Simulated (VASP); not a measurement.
# Pt2Cl (Pmmm) in VASP: relaxation of cell and atoms with PBE

Aim: the relaxation of cell and atoms of Pt2Cl with PBE.

Program: VASP 6.6.1. These are calculated values, not measurements. Logs are shortened: lines on timing, memory, paths and dates and some standing lists are left out, and cuts for length are marked.

## Step 1: The cell of the first run

It takes space group Pmmm (No. 47, orthorhombic). The conventional cell has a = 2.551 Å, b = 3.767 Å, c = 6.110 Å, α = 90.00°, β = 90.00°, γ = 90.00°. Within 3.4 Å of Pt (site symmetry mmm) lie 4 Pt at 2.55 to 3.05 Å. Within 3.1 Å of Pt (site symmetry mmm) lie 4 Cl at 2.27 Å and 4 Pt at 2.55 to 3.05 Å. Cl (site symmetry mmm) has 4 Pt at 2.27 Å and 2 Cl at 2.55 Å within 3.0 Å.

The cell was generated, and may not be a known phase.

## Step 2: Relaxation of cell and atoms, PBE

INCAR

```
ALGO     = Normal         # electronic algorithm
EDIFF    = 1E-7           # SCF threshold, eV
EDIFFG   = -0.08          # ionic threshold
ENCUT    = 500            # plane-wave cutoff, eV
GGA      = PE             # functional
GGA_COMPAT= F            
IBRION   = 2              # ionic algorithm
ISIF     = 3              # what is computed and relaxed
ISMEAR   = 0              # smearing method
LASPH    = T              # aspherical terms in the spheres
LCHARG   = F              # write CHGCAR
LREAL    = F              # projectors in reciprocal space
LWAVE    = F              # write WAVECAR
NELM     = 120            # most SCF steps
NELMIN   = 4            
NSW      = 36             # ionic steps
PREC     = Accurate       # precision mode
SIGMA    = 0.2            # smearing width, eV
```

KPOINTS

```
k-points
0
Gamma
  8 5 3
```

POSCAR

```
Pt2Cl
1.0
    2.5508337100      0.0000000000      0.0000000000
    0.0000000000      3.7673748100      0.0000000000
    0.0000000000      0.0000000000      6.1099001900
Pt Cl
2 1
Direct
    0.0000000000      0.0000000000      0.0000000000
    0.0000000000      0.0000000000      0.5000000000
    0.5000000000      0.5000000000      0.5000000000
```

Potentials or basis: VASP PAW PBE potentials, release 64 (Pt, Cl).

The run is started by

```bash
$ cat potpaw_PBE.64/Pt/POTCAR potpaw_PBE.64/Cl/POTCAR > POTCAR
$ mpirun -np 1 vasp_std > vasp.out
```

OUTCAR:

```text
EDIFF = 1E-7
   EDIFFG = -0.08
   ENCUT = 500
   GGA = PE
   IBRION = 2
   ISIF = 3
   ISMEAR = 0
   LASPH = T
   LREAL = F
   NELM = 120
   NELMIN = 4
   NSW = 36
   PREC = Accurate

 ion  position               nearest neighbor table
   1  0.000  0.000  0.000-   2 3.05   2 3.05
   2  0.000  0.000  0.500-   3 2.27   3 2.27   3 2.27   3 2.27   1 3.05   1 3.05
   3  0.500  0.500  0.500-   2 2.27   2 2.27   2 2.27   2 2.27

  LATTYP: Found a simple orthorhombic cell.
 ALAT       =     2.5508337100
 B/A-ratio  =     1.4769190148
 C/A-ratio  =     2.3952561729

  Lattice vectors:

 A1 = (   2.5508337100,   0.0000000000,   0.0000000000)
 A2 = (   0.0000000000,   3.7673748100,   0.0000000000)
 A3 = (   0.0000000000,   0.0000000000,   6.1099001900)

Analysis of symmetry for initial positions (statically):
=====================================================================
 Subroutine PRICEL returns:
 Original cell was already a primitive cell.

 Routine SETGRP: Setting up the symmetry group for a
 simple orthorhombic supercell.

 Subroutine GETGRP returns: Found  8 space group operations
 (whereof  8 operations were pure point group operations)
 out of a pool of  8 trial point group operations.

The static configuration has the point symmetry D_2h.

Analysis of symmetry for dynamics (positions and initial velocities):
=====================================================================
 Subroutine PRICEL returns:
 Original cell was already a primitive cell.

 Routine SETGRP: Setting up the symmetry group for a
 simple orthorhombic supercell.

 Subroutine GETGRP returns: Found  8 space group operations
 (whereof  8 operations were pure point group operations)
 out of a pool of  8 trial point group operations.

The dynamic configuration has the point symmetry D_2h.

 Subroutine INISYM returns: Found  8 space group operations
 (whereof  8 operations are pure point group operations),
 and found     1 'primitive' translations

----------------------------------------------------------------------------------------

                                     Primitive cell

  volume of cell :      58.7158

  direct lattice vectors                    reciprocal lattice vectors
     2.550833710  0.000000000  0.000000000     0.392028691  0.000000000  0.000000000
     0.000000000  3.767374810  0.000000000     0.000000000  0.265436823  0.000000000
     0.000000000  0.000000000  6.109900190     0.000000000  0.000000000  0.163668795

  length of vectors
     2.550833710  3.767374810  6.109900190     0.392028691  0.265436823  0.163668795

  position of ions in fractional coordinates (direct lattice)
     0.000000000  0.000000000  0.000000000
     0.000000000  0.000000000  0.500000000
     0.500000000  0.500000000  0.500000000

  ion indices of the primitive-cell ions
   primitive index   ion index
                 1           1
                 2           2
                 3           3

----------------------------------------------------------------------------------------

 KPOINTS: k-points

Automatic generation of k-mesh.
 Grid dimensions read from file:
 generate k-points for:    8    5    3

 Generating k-lattice:

  Cartesian coordinates                     Fractional coordinates (reciprocal lattice)
     0.049003586  0.000000000  0.000000000     0.125000000  0.000000000  0.000000000
     0.000000000  0.053087365  0.000000000     0.000000000  0.200000000  0.000000000
     0.000000000  0.000000000  0.054556265     0.000000000  0.000000000  0.333333333

  Length of vectors
     0.049003586  0.053087365  0.054556265

  Shift w.r.t. Gamma in fractional coordinates (k-lattice)
     0.000000000  0.000000000  0.000000000

 Subroutine IBZKPT returns following result:
 ===========================================

 Found     30 irreducible k-points:

 Following reciprocal coordinates:
            Coordinates               Weight
  0.000000  0.000000  0.000000      1.000000
  0.125000  0.000000  0.000000      2.000000
  0.250000  0.000000  0.000000      2.000000
  0.375000  0.000000  0.000000      2.000000
  0.500000  0.000000  0.000000      1.000000
  0.000000  0.200000  0.000000      2.000000
[... 16 lines left out ...]
  0.250000  0.200000  0.333333      8.000000
  0.375000  0.200000  0.333333      8.000000
 [... further k-points ...]
   k-points           NKPTS =     30   k-points in BZ     NKDIM =     30   number of bands    NBANDS=     17
   number of dos      NEDOS =    301   number of ions     NIONS =      3
   total plane-waves  NPLWV =  26880
   dimension x,y,z NGX =    20 NGY =   28 NGZ =   48
   dimension x,y,z NGXF=    40 NGYF=   56 NGZF=   96
   ions per type =               2   1
   NGX,Y,Z   is equivalent  to a cutoff of  13.03, 12.36, 13.06 a.u.
   NGXF,Y,Z  is equivalent  to a cutoff of  26.07, 24.71, 26.12 a.u.
 SYSTEM =  unknown system
   PREC   = accura    normal or accurate (medium, high low for compatibility)
   ISTART =      0    job   : 0-new  1-cont  2-samecut
   ICHARG =      2    charge: 1-file 2-atom 10-const
   ISPIN  =      1    spin polarized calculation?
   LNONCOLLINEAR =      F non collinear calculations
   LSORBIT =      F    spin-orbit coupling
   LASPH  =      T    aspherical Exc in radial PAW
   ENCUT  =  500.0 eV  36.75 Ry    6.06 a.u.   4.65  6.87 11.14*2*pi/ulx,y,z
   NELM   =    120;   NELMIN=  4; NELMDL= -5     # of ELM steps
   EDIFF  = 0.1E-06   stopping-criterion for ELM
   LREAL  =      F    real-space projection
   EDIFFG = -.8E-01   stopping-criterion for IOM
   NSW    =     36    number of steps for IOM
   IBRION =      2    ionic relax: 0-MD 1-quasi-New 2-CG
   NFREE  =      1    steps in history (QN), initial steepest desc. (CG)
   ISIF   =      3    stress and relaxation
   ISYM   =      2    0-nonsym 1-usesym 2-fastsym
   POTIM  = 0.5000    time-step for ionic-motion
   TEBEG  =    0.0;   TEEND  =   0.0 temperature during run
   PSTRESS=    0.0 pullay stress
   NELECT =      27.0000    total number of electrons
   NUPDOWN=      -1.0000    fix difference up-down
   EMIN   =  10.00;   EMAX   =-10.00  energy-range for DOS
   EFERMI =   0.00;   METHOD = LEGACY
   ISMEAR =     0;   SIGMA  =   0.20  broadening in eV -4-tet -1-fermi 0-gaus
   EFERMI_NEDOS =   21; number of points for ismear=-14 and -15
   IALGO  =     38    algorithm
   IMIX   =      4    mixing-type and parameters
     AMIX     =   0.40;   BMIX     =  1.00
     AMIX_MAG =   1.60;   BMIX_MAG =  1.00
  volume/ion in A,a.u.               =      19.57       132.08
  Fermi-wavevector in a.u.,A,eV,Ry     =   1.263604  2.387866 21.724362  1.596696
  Thomas-Fermi vector in A             =   2.396952
   LORBIT       =      0    0 simple, 1 ext, 2 COOP (PROOUT), +10 PAW based schemes
   GGA     = PE    functional components
   LHFCALC =     F    Hartree Fock is set to
   AEXX    =    0.0000 exact exchange contribution
   IVDW    =     0    specifies the selected vdW correction
   LEPSILON=     F    determine dielectric tensor
   LRPA    =     F    only Hartree local field effects (RPA)
 conjugate gradient relaxation of ions
 non-spin polarized calculation
 Gauss-broadening in eV      SIGMA  =   0.20
  energy-cutoff  :      500.00
  volume of cell :       58.72
 maximum number of plane-waves:      1514
 NGX is ok and might be reduce to    20

--------------------------------------- Ionic step        1  -------------------------------------------

 number of electron      27.0000000 magnetization

 Free energy of the ion-electron system (eV)
  ---------------------------------------------------
  ext. energy  EPLUGINS =         0.00000000
  ---------------------------------------------------
  free energy    TOTEN  =       -10.06211605 eV

  energy without entropy =      -10.01842088  energy(sigma->0) =      -10.04026846

------------------------ aborting loop because EDIFF is reached ----------------------------------------

  FORCE on cell =-STRESS in cart. coord.  units (eV):
  Direction    XX          YY          ZZ          XY          YZ          ZX
  --------------------------------------------------------------------------------------
  -------------------------------------------------------------------------------------
  Total       13.8603496     13.0722777     -4.0998269      0.0000000      0.0000000      0.0000000
  in kB      378.2070982    356.7029936   -111.8718986      0.0000000      0.0000000      0.0000000
  external PRESSURE =     207.6793977 kB  Pullay stress =       0.0000000 kB
[... 1070 lines left out ...]
  FREE ENERGIE OF THE ION-ELECTRON SYSTEM (eV)
  ---------------------------------------------------
  free  energy   TOTEN  =       -11.1624741757 eV

  energy  without entropy=      -11.0631936837  energy(sigma->0) =      -11.11283393

[... ionic steps 4 to 8 ...]

--------------------------------------- Ionic step        9  -------------------------------------------

 number of electron      26.9999996 magnetization

------------------------ aborting loop because EDIFF is reached ----------------------------------------

  FORCE on cell =-STRESS in cart. coord.  units (eV):
  Direction    XX          YY          ZZ          XY          YZ          ZX
  --------------------------------------------------------------------------------------
  -------------------------------------------------------------------------------------
  Total       -0.4093046      0.3194122      0.1481821     -0.0000000      0.0000000      0.0000000
  in kB      -10.4754191      8.1747827      3.7924568     -0.0000000      0.0000000      0.0000000
  external PRESSURE =       0.4972735 kB  Pullay stress =       0.0000000 kB
[... 59 lines left out ...]
  energy  without entropy=      -11.4429817812  energy(sigma->0) =      -11.49732340

--------------------------------------- Ionic step       11  -------------------------------------------

 number of electron      27.0000000 magnetization

 Free energy of the ion-electron system (eV)
  ---------------------------------------------------
  ext. energy  EPLUGINS =         0.00000000
  ---------------------------------------------------
  free energy    TOTEN  =       -11.55558751 eV

  energy without entropy =      -11.44811585  energy(sigma->0) =      -11.50185168

 E-fermi :   5.2381     XC(G=0): -10.5885

 val. band max:        5.2190408837   @ k =   0.0000   0.2000   0.0000
 cond. band min:       5.2387688635   @ k =   0.5000   0.4000   0.3333
 fundamental gap:      0.0197279798
 Fermi energy:         5.2380894264

 k-point     1 :       0.0000    0.0000    0.0000
  band No.  band energies     occupation
      1     -11.7687      2.00000
      2      -0.7588      2.00000
      3      -0.2588      2.00000
      4       0.2248      2.00000
      5       0.8343      2.00000
      6       1.1772      2.00000
[... 501 lines left out ...]
  FREE ENERGIE OF THE ION-ELECTRON SYSTEM (eV)
  ---------------------------------------------------
  free  energy   TOTEN  =       -11.5555875142 eV

  energy  without entropy=      -11.4481158451  energy(sigma->0) =      -11.50185168

 reached required accuracy - stopping structural energy minimisation
```

Run time: 3.7 min. Hardware: 1 thread of Intel Xeon (Emerald Rapids), shared host; peak memory 0.19 GiB.

What came out:

| Item | Value |
| --- | --- |
| Free energy | -11.5556 eV |
| Relaxed volume | 20.93 Å³/atom |
| Relaxed cell | a = 2.752 Å, b = 4.352 Å, c = 5.244 Å, α = 90.00°, β = 90.00°, γ = 90.00° |
| Space group after relaxing (to 0.1 Å) | Pmmm (No. 47) |
| Energy gained by relaxing | 497.8 meV/atom |
| Ionic steps | 11 |
| Pressure after relaxing | 0.1 GPa |
| Band gap on the k mesh | zero (an odd number of electrons rules out a gap without spin polarisation) |

Stress tensor (GPa, compression positive):
```
-0.42  0.00  0.00
 0.00  0.20  0.00
 0.00  0.00  0.44
```

The path:
```csv
step,energy change (eV),largest force (eV/Å),pressure (GPa),volume (Å³)
1,0.0000,0.0000,20.77,58.72
2,-0.4441,0.0000,-12.73,81.17
3,-1.1004,0.0000,-6.05,69.00
4,-1.1022,0.0000,-5.57,68.61
5,-1.1023,0.0000,-5.20,68.33
6,-1.4316,0.0000,-1.67,63.50
7,-1.4734,0.0000,1.09,61.70
8,-1.4739,0.0000,1.57,61.44
9,-1.4890,0.0000,0.05,62.60
10,-1.4895,0.0000,-0.31,62.92
11,-1.4935,0.0000,0.07,62.79
```

Final structure:
```yaml
crystal:
  lattice:
    - [2.75168, 0.00000, 0.00000]
    - [0.00000, 4.35184, 0.00000]
    - [0.00000, 0.00000, 5.24356]
  atoms:
    - { symbol: Pt, position: [0.00000, 0.00000, 0.00000] }
    - { symbol: Pt, position: [0.00000, 0.00000, 0.50000] }
    - { symbol: Cl, position: [0.50000, 0.50000, 0.50000] }
```

Caveat: a cell axis changed by over 15 % at a fixed basis, so the end point is rough; spin-orbit coupling is left out, which moves the levels of the heavy elements.
